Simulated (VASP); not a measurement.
MgO, 2 atoms in the cell. It takes space group Fm-3m (No. 225, cubic). The conventional cell has a = 4.310 Å, b = 4.310 Å, c = 4.310 Å, α = 90.00°, β = 90.00°, γ = 90.00°. Mg (site symmetry m-3m) has 6 O at 2.16 Å within 2.9 Å. Within 2.9 Å of O (site symmetry m-3m) lie 6 Mg at 2.16 Å. 

* Program: VASP 6.6.1
* Task: relaxation of cell and atoms
* Functional: PBE
* Potentials or basis: VASP PAW PBE potentials, release 64 (Mg, O)
* Cutoff: 600 eV
* k mesh: 7 × 7 × 7
* Occupations: fermi-dirac, width 0.1 eV
* Spin: no spin polarisation
* Dipole correction: no
* Further INCAR settings: ALGO = Normal; EDIFF = 1e-07; IBRION = 2; EDIFFG = -0.01; NSW = 60; ISIF = 3

Potentials or basis: VASP PAW PBE potentials, release 64 (Mg, O).

Launch:

```bash
$ cat potpaw_PBE.64/Mg/POTCAR potpaw_PBE.64/O/POTCAR > POTCAR
$ mpirun -np 1 vasp_std > vasp.out
```

Hardware: 1 thread of Intel(R) Xeon(R) Processor (Emerald Rapids), on a shared host.

Q: Estimate the wall time of this run.

A: Run time: 10 s on 1 thread of Intel(R) Xeon(R) Processor (Emerald Rapids), with other jobs on the host, peak memory 0.14 GiB. Counts: scf iterations 27, k points 20, ion steps 3.
